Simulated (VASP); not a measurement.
# PbO2 in VASP: notebook

Aim: see how the results for PbO2 move with the level of theory and the settings. Levels: PBE, r2SCAN. Tasks: single point.

Everything below comes from runs of VASP 6.6.1. Logs are shortened: lines on timing, memory, paths and dates and some standing lists are left out, and cuts for length are marked.

## 1. The cell of the first run

The cell holds a slab with vacuum, 3 atoms: a = 3.369 Å, b = 3.369 Å, c = 28.789 Å, α = 90.00°, β = 90.00°, γ = 120.00°.

## 2. Single point, PBE

Input file INCAR:

```
PREC = Accurate
ENCUT = 520
EDIFF = 1E-7
ISMEAR = 0
SIGMA = 0.01
LREAL = False
LASPH = True
NELM = 100
ALGO = Normal
ISIF = 2
LWAVE = False
LCHARG = False
LDIPOL = True
IDIPOL = 3
DIPOL = 0.5 0.5 0.313
GGA = PE
NBANDS = 20
```

Input file KPOINTS:

```
regular mesh
0
Gamma
  12 12 1
```

Input file POSCAR:

```
PbO2
1.0
    3.3690074052      0.0000000000      0.0000000000
   -1.6845037026      2.9176459984      0.0000000000
    0.0000000000      0.0000000000     28.7887581544
Pb O
1 2
Direct
    0.0000000000      0.0000000000      0.3126220295
    0.3333333333      0.6666666667      0.3487509885
    0.6666666667      0.3333333333      0.2764930704
```

Potentials or basis: VASP PAW PBE potentials, release 64 (Pb_d, O).

Run with:

```
$ cat potpaw_PBE.64/Pb_d/POTCAR potpaw_PBE.64/O/POTCAR > POTCAR
$ mpirun -np 1 vasp_std > vasp.out
```

OUTCAR:

```text
PREC = Accurate
   ENCUT = 520
   EDIFF = 1E-7
   ISMEAR = 0
   LREAL = False
   LASPH = True
   NELM = 100
   ISIF = 2
   GGA = PE

 ion  position               nearest neighbor table
   1  0.000  0.000  0.313-   2 2.21   2 2.21   2 2.21   3 2.21   3 2.21   3 2.21
   2  0.333  0.667  0.349-   1 2.21   1 2.21   1 2.21
   3  0.667  0.333  0.276-   1 2.21   1 2.21   1 2.21

  LATTYP: Found a hexagonal cell.
 ALAT       =     3.3690074052
 C/A-ratio  =     8.5451750892

  Lattice vectors:

 A1 = (   3.3690074052,   0.0000000000,   0.0000000000)
 A2 = (  -1.6845037026,   2.9176459984,   0.0000000000)
 A3 = (   0.0000000000,   0.0000000000,  28.7887581544)

Analysis of symmetry for initial positions (statically):
=====================================================================
 Subroutine PRICEL returns:
 Original cell was already a primitive cell.

 Routine SETGRP: Setting up the symmetry group for a
 hexagonal supercell.

 Subroutine GETGRP returns: Found 12 space group operations
 (whereof  6 operations were pure point group operations)
 out of a pool of 24 trial point group operations.

The static configuration has the point symmetry C_3v.
 The point group associated with its full space group is D_3d.

Analysis of symmetry for dynamics (positions and initial velocities):
=====================================================================
 Subroutine PRICEL returns:
 Original cell was already a primitive cell.

 Routine SETGRP: Setting up the symmetry group for a
 hexagonal supercell.

 Subroutine GETGRP returns: Found 12 space group operations
 (whereof  6 operations were pure point group operations)
 out of a pool of 24 trial point group operations.

The dynamic configuration has the point symmetry C_3v.
 The point group associated with its full space group is D_3d.

 Subroutine INISYM returns: Found 12 space group operations
 (whereof  6 operations are pure point group operations),
 and found     1 'primitive' translations

----------------------------------------------------------------------------------------

                                     Primitive cell

  volume of cell :     282.9811

  direct lattice vectors                    reciprocal lattice vectors
     3.369007405  0.000000000  0.000000000     0.296823331  0.171371030  0.000000000
    -1.684503703  2.917645998  0.000000000     0.000000000  0.342742060  0.000000000
     0.000000000  0.000000000 28.788758154     0.000000000  0.000000000  0.034735781

  length of vectors
     3.369007405  3.369007405 28.788758154     0.342742060  0.342742060  0.034735781

  position of ions in fractional coordinates (direct lattice)
     0.000000000  0.000000000  0.312622029
     0.333333333  0.666666667  0.348750989
     0.666666667  0.333333333  0.276493070

  ion indices of the primitive-cell ions
   primitive index   ion index
                 1           1
                 2           2
                 3           3

----------------------------------------------------------------------------------------

 KPOINTS: regular mesh

Automatic generation of k-mesh.
 Grid dimensions read from file:
 generate k-points for:   12   12    1

 Generating k-lattice:

  Cartesian coordinates                     Fractional coordinates (reciprocal lattice)
     0.024735278  0.014280919  0.000000000     0.083333333 -0.000000000  0.000000000
     0.000000000  0.028561838  0.000000000     0.000000000  0.083333333  0.000000000
     0.000000000  0.000000000  0.034735781     0.000000000  0.000000000  1.000000000

  Length of vectors
     0.028561838  0.028561838  0.034735781

  Shift w.r.t. Gamma in fractional coordinates (k-lattice)
     0.000000000  0.000000000  0.000000000

 Subroutine IBZKPT returns following result:
 ===========================================

 Found     19 irreducible k-points:

 Following reciprocal coordinates:
            Coordinates               Weight
  0.000000  0.000000  0.000000      1.000000
  0.083333  0.000000  0.000000      6.000000
  0.166667  0.000000  0.000000      6.000000
  0.250000  0.000000  0.000000      6.000000
  0.333333 -0.000000  0.000000      6.000000
  0.416667  0.000000  0.000000      6.000000
[... 11 lines left out ...]
  0.333333  0.250000  0.000000     12.000000
  0.333333  0.333333  0.000000      2.000000
   k-points           NKPTS =     19   k-points in BZ     NKDIM =     19   number of bands    NBANDS=     20
   number of dos      NEDOS =    301   number of ions     NIONS =      3
   total plane-waves  NPLWV = 169344
   dimension x,y,z NGX =    28 NGY =   28 NGZ =  216
   dimension x,y,z NGXF=    56 NGYF=   56 NGZF=  432
   ions per type =               1   2
   NGX,Y,Z   is equivalent  to a cutoff of  13.82, 13.82, 12.47 a.u.
   NGXF,Y,Z  is equivalent  to a cutoff of  27.63, 27.63, 24.95 a.u.
 SYSTEM =  unknown system
   PREC   = accura    normal or accurate (medium, high low for compatibility)
   ISTART =      0    job   : 0-new  1-cont  2-samecut
   ICHARG =      2    charge: 1-file 2-atom 10-const
   ISPIN  =      1    spin polarized calculation?
   LNONCOLLINEAR =      F non collinear calculations
   LSORBIT =      F    spin-orbit coupling
   LASPH  =      T    aspherical Exc in radial PAW
   ENCUT  =  520.0 eV  38.22 Ry    6.18 a.u.   6.26  6.26 53.53*2*pi/ulx,y,z
   NELM   =    100;   NELMIN=  2; NELMDL= -5     # of ELM steps
   EDIFF  = 0.1E-06   stopping-criterion for ELM
   LREAL  =      F    real-space projection
   EDIFFG = 0.1E-05   stopping-criterion for IOM
   NSW    =      0    number of steps for IOM
   IBRION =     -1    ionic relax: 0-MD 1-quasi-New 2-CG
   NFREE  =      0    steps in history (QN), initial steepest desc. (CG)
   ISIF   =      2    stress and relaxation
   ISYM   =      2    0-nonsym 1-usesym 2-fastsym
   POTIM  = 0.5000    time-step for ionic-motion
   TEBEG  =    0.0;   TEEND  =   0.0 temperature during run
   PSTRESS=    0.0 pullay stress
   NELECT =      26.0000    total number of electrons
   NUPDOWN=      -1.0000    fix difference up-down
   EMIN   =  10.00;   EMAX   =-10.00  energy-range for DOS
   EFERMI =   0.00;   METHOD = LEGACY
   ISMEAR =     0;   SIGMA  =   0.01  broadening in eV -4-tet -1-fermi 0-gaus
   EFERMI_NEDOS =   21; number of points for ismear=-14 and -15
   IALGO  =     38    algorithm
   IMIX   =      4    mixing-type and parameters
     AMIX     =   0.40;   BMIX     =  1.00
     AMIX_MAG =   1.60;   BMIX_MAG =  1.00
  volume/ion in A,a.u.               =      94.33       636.55
  Fermi-wavevector in a.u.,A,eV,Ry     =   0.738720  1.395979  7.424807  0.545708
  Thomas-Fermi vector in A             =   1.832711
   LORBIT       =      0    0 simple, 1 ext, 2 COOP (PROOUT), +10 PAW based schemes
   GGA     = PE    functional components
   LHFCALC =     F    Hartree Fock is set to
   AEXX    =    0.0000 exact exchange contribution
   IVDW    =     0    specifies the selected vdW correction
   LEPSILON=     F    determine dielectric tensor
   LRPA    =     F    only Hartree local field effects (RPA)
 non-spin polarized calculation
 Gauss-broadening in eV      SIGMA  =   0.01
  energy-cutoff  :      520.00
  volume of cell :      282.98
 maximum number of plane-waves:      7644
 NGX is ok and might be reduce to    28
   NGX = 13   NGY = 13   NGZ =107

 dipolmoment           0.000000      0.000000      0.000000 electrons x Angstroem

 number of electron      26.0000013 magnetization

 dipolmoment           0.000000      0.000000     -0.000000 electrons x Angstroem

 Free energy of the ion-electron system (eV)
  ---------------------------------------------------
  ext. energy  EPLUGINS =         0.00000000
  ---------------------------------------------------
  free energy    TOTEN  =       -15.60168314 eV

  energy without entropy =      -15.60168314  energy(sigma->0) =      -15.60168314

 E-fermi :  -6.2003     XC(G=0):  -1.9408

 val. band max:       -6.2670145986   @ k =   0.4167   0.1667   0.0000
 cond. band min:      -4.8523974390   @ k =   0.0000   0.0000   0.0000
 fundamental gap:      1.4146171596
 Fermi energy:        -6.2002798823

 k-point     1 :       0.0000    0.0000    0.0000
  band No.  band energies     occupation
      1     -24.2160      2.00000
      2     -22.2520      2.00000
      3     -21.4453      2.00000
      4     -21.4453      2.00000
      5     -21.0980      2.00000
      6     -21.0726      2.00000
[... 12 lines left out ...]
     19       2.2589      0.00000
     20       2.6884      0.00000

 k-point     2 :       0.0833    0.0000    0.0000
  band No.  band energies     occupation
      1     -24.1456      2.00000
      2     -22.5320      2.00000
      3     -21.4199      2.00000
      4     -21.2355      2.00000
      5     -21.0927      2.00000
      6     -21.0752      2.00000
[... 12 lines left out ...]
     19       2.3827      0.00000
     20       2.7792      0.00000

 k-point     3 :       0.1667    0.0000    0.0000
  band No.  band energies     occupation
      1     -23.9551      2.00000
      2     -22.9502      2.00000
      3     -21.3545      2.00000
      4     -21.1955      2.00000
      5     -21.0769      2.00000
      6     -21.0757      2.00000
[... 12 lines left out ...]
     19       2.7540      0.00000
     20       2.9383      0.00000

 k-point     4 :       0.2500    0.0000    0.0000
  band No.  band energies     occupation
      1     -23.7597      2.00000
      2     -23.2158      2.00000
      3     -21.2849      2.00000
      4     -21.2327      2.00000
      5     -21.0561      2.00000
      6     -21.0515      2.00000
[... 314 lines left out ...]
 k-point    18 :       0.3333    0.2500    0.0000
  band No.  band energies     occupation
      1     -23.7232      2.00000
      2     -23.3540      2.00000
      3     -21.2166      2.00000
      4     -21.1171      2.00000
      5     -21.0305      2.00000
      6     -20.2091      2.00000
[... 12 lines left out ...]
     19       5.5397      0.00000
     20       6.3753      0.00000

 k-point    19 :       0.3333    0.3333    0.0000
  band No.  band energies     occupation
      1     -23.5569      2.00000
      2     -23.5569      2.00000
      3     -21.1517      2.00000
      4     -21.1517      2.00000
      5     -21.0521      2.00000
      6     -19.7677      2.00000
[... 12 lines left out ...]
     19       5.9335      0.00000
     20       5.9336      0.00000

------------------------ aborting loop because EDIFF is reached ----------------------------------------

 vacuum level on the upper side and lower side of the slab       (xc-potential included)        -0.007        -0.007

  FORCE on cell =-STRESS in cart. coord.  units (eV):
  Direction    XX          YY          ZZ          XY          YZ          ZX
  --------------------------------------------------------------------------------------
  -------------------------------------------------------------------------------------
  Total        1.8998670      1.8998670      0.9435729      0.0000000      0.0000000      0.0000000
  in kB       10.7566312     10.7566312      5.3423036      0.0000000      0.0000000      0.0000000
  external PRESSURE =       8.9518554 kB  Pullay stress =       0.0000000 kB

 VOLUME and BASIS-vectors are now :
 -----------------------------------------------------------------------------
  energy-cutoff  :      520.00
  volume of cell :      282.98
      direct lattice vectors                 reciprocal lattice vectors
     3.369007405  0.000000000  0.000000000     0.296823331  0.171371030  0.000000000
    -1.684503703  2.917645998  0.000000000     0.000000000  0.342742060  0.000000000
     0.000000000  0.000000000 28.788758154     0.000000000  0.000000000  0.034735781

 POSITION                                       TOTAL-FORCE (eV/Angst)
 -----------------------------------------------------------------------------------
      0.00000      0.00000      9.00000         0.000000      0.000000     -0.000000
     -0.00000      1.94510     10.04011         0.000000     -0.000000      0.481618
      1.68450      0.97255      7.95989        -0.000000      0.000000     -0.481618
 -----------------------------------------------------------------------------------
    total drift:                                0.000000      0.000000     -0.000030

  FREE ENERGIE OF THE ION-ELECTRON SYSTEM (eV)
  ---------------------------------------------------
  free  energy   TOTEN  =       -15.6016831413 eV

  energy  without entropy=      -15.6016831413  energy(sigma->0) =      -15.60168314

 vacuum level on the upper side and lower side of the slab         1.792         1.792
```

Run time: 1.7 min. Hardware: 1 thread of AMD EPYC 9R45 (Zen 5), shared host; peak memory 0.43 GiB.

What came out:

```yaml
Free_energy: -15.6017 eV
Largest_force: 0.482 eV/Å
Band_gap_on_the_k_mesh: 1.41 eV (least direct gap 1.74 eV)
```

Forces on the atoms (eV/Å):
```
Pb   0.000  0.000  0.000
O    0.000  0.000  0.482
O    0.000  0.000 -0.482
```

Levels at points of the mesh, in eV from the valence-band top:
| k point | band 11 | band 12 | band 13 | band 14 | band 15 | band 16 |
| --- | --- | --- | --- | --- | --- | --- |
| (0.00, 0.00, 0.00) | -0.62 | -0.32 | -0.32 | 1.41 | 5.34 | 7.77 |
| (0.50, 0.00, 0.00) | -1.14 | -0.13 | -0.03 | 3.56 | 6.91 | 9.49 |

Caveat: spin-orbit coupling is left out, which moves the levels of the heavy elements.

## 3. Single point, r2SCAN

POSCAR is that of step 2.

Input file INCAR.step1:

```
ALGO     = Normal         # electronic algorithm
DIPOL    = 0.5 0.5 0.313
EDIFF    = 1E-4           # SCF threshold, eV
ENCUT    = 520            # plane-wave cutoff, eV
GGA      = PE             # functional
IDIPOL   = 3            
ISMEAR   = 0              # smearing method
LASPH    = True           # aspherical terms in the spheres
LCHARG   = False          # write CHGCAR
LDIPOL   = True         
LREAL    = False          # projectors in reciprocal space
LWAVE    = True           # write WAVECAR
NBANDS   = 20             # bands
NELM     = 60             # most SCF steps
PREC     = Accurate       # precision mode
SIGMA    = 0.01           # smearing width, eV
```

Input file INCAR.step2:

```
ALGO     = Normal         # electronic algorithm
DIPOL    = 0.5 0.5 0.313
EDIFF    = 1E-6           # SCF threshold, eV
ENCUT    = 520            # plane-wave cutoff, eV
IDIPOL   = 3            
ISIF     = 2              # what is computed and relaxed
ISMEAR   = 0              # smearing method
ISTART   = 1            
LASPH    = True           # aspherical terms in the spheres
LCHARG   = False          # write CHGCAR
LDIPOL   = True         
LMIXTAU  = True         
LREAL    = False          # projectors in reciprocal space
LWAVE    = False          # write WAVECAR
METAGGA  = R2SCAN         # meta-GGA
NBANDS   = 20             # bands
NELM     = 60             # most SCF steps
PREC     = Accurate       # precision mode
SIGMA    = 0.01           # smearing width, eV
```

Input file KPOINTS:

```
k-points
0
Gamma
  12 12 1
```

Potentials or basis: VASP PAW PBE potentials, release 64 (Pb_d, O).

Run with:

```
$ cat potpaw_PBE.64/Pb_d/POTCAR potpaw_PBE.64/O/POTCAR > POTCAR
$ cp INCAR.step1 INCAR
$ mpirun -np 1 vasp_std > vasp.out
$ cp INCAR.step2 INCAR
$ mpirun -np 1 vasp_std > vasp.out
```

OUTCAR:

```text
EDIFF = 1E-6
   ENCUT = 520
   ISIF = 2
   ISMEAR = 0
   ISTART = 1
   LASPH = True
   LREAL = False
   METAGGA = R2SCAN
   NELM = 60
   PREC = Accurate

 ion  position               nearest neighbor table
   1  0.000  0.000  0.313-   2 2.21   2 2.21   2 2.21   3 2.21   3 2.21   3 2.21
   2  0.333  0.667  0.349-   1 2.21   1 2.21   1 2.21
   3  0.667  0.333  0.276-   1 2.21   1 2.21   1 2.21

  LATTYP: Found a hexagonal cell.
 ALAT       =     3.3690074052
 C/A-ratio  =     8.5451750892

[... 632 lines left out ...]
  Direction    XX          YY          ZZ          XY          YZ          ZX
  --------------------------------------------------------------------------------------
  -------------------------------------------------------------------------------------
  Total        0.3177600      0.3177600      0.1090239      0.0000000      0.0000000      0.0000000
  in kB        1.7990875      1.7990875      0.6172695      0.0000000      0.0000000      0.0000000
  external PRESSURE =       1.4051482 kB  Pullay stress =       0.0000000 kB

 VOLUME and BASIS-vectors are now :
 -----------------------------------------------------------------------------
  energy-cutoff  :      520.00
  volume of cell :      282.98
      direct lattice vectors                 reciprocal lattice vectors
     3.369007405  0.000000000  0.000000000     0.296823331  0.171371030  0.000000000
    -1.684503703  2.917645998  0.000000000     0.000000000  0.342742060  0.000000000
     0.000000000  0.000000000 28.788758154     0.000000000  0.000000000  0.034735781

 POSITION                                       TOTAL-FORCE (eV/Angst)
 -----------------------------------------------------------------------------------
      0.00000      0.00000      9.00000         0.000000      0.000000      0.000000
     -0.00000      1.94510     10.04011         0.000000      0.000000      0.082947
      1.68450      0.97255      7.95989        -0.000000     -0.000000     -0.082947
 -----------------------------------------------------------------------------------
    total drift:                               -0.000000      0.000000     -0.000024

  FREE ENERGIE OF THE ION-ELECTRON SYSTEM (eV)
  ---------------------------------------------------
  free  energy   TOTEN  =       -70.6278470188 eV

  energy  without entropy=      -70.6278470188  energy(sigma->0) =      -70.62784702

 vacuum level on the upper side and lower side of the slab         1.801         1.801
```

OUTCAR.step1:

```text
EDIFF = 1E-4
   ENCUT = 520
   GGA = PE
   ISMEAR = 0
   LASPH = True
   LREAL = False
   NELM = 60
   PREC = Accurate

 ion  position               nearest neighbor table
[... 659 lines left out ...]
     -0.00000      1.94510     10.04011        -0.000000      0.000000      0.480670
      1.68450      0.97255      7.95989         0.000000     -0.000000     -0.480670
 -----------------------------------------------------------------------------------
    total drift:                                0.000000      0.000000     -0.000063

  FREE ENERGIE OF THE ION-ELECTRON SYSTEM (eV)
  ---------------------------------------------------
  free  energy   TOTEN  =       -15.6013360127 eV

  energy  without entropy=      -15.6013360127  energy(sigma->0) =      -15.60133601

 vacuum level on the upper side and lower side of the slab         1.507         1.515
```

Wall time 6.7 min (1 thread of AMD EPYC 9R45 (Zen 5), shared host); peak memory 0.47 GiB.

What came out:

```
Free energy            : -70.6278 eV
Largest force          : 0.083 eV/Å
Band gap on the k mesh : 1.70 eV (least direct gap 1.98 eV)
```

Forces in eV/Å, atoms in the order of the input:
```
Pb   0.000  0.000  0.000
O    0.000  0.000  0.083
O    0.000  0.000 -0.083
```

Caveat: the PAW data sets were made with another functional, which shifts forces and pressure a little; spin-orbit coupling is left out, which moves the levels of the heavy elements.
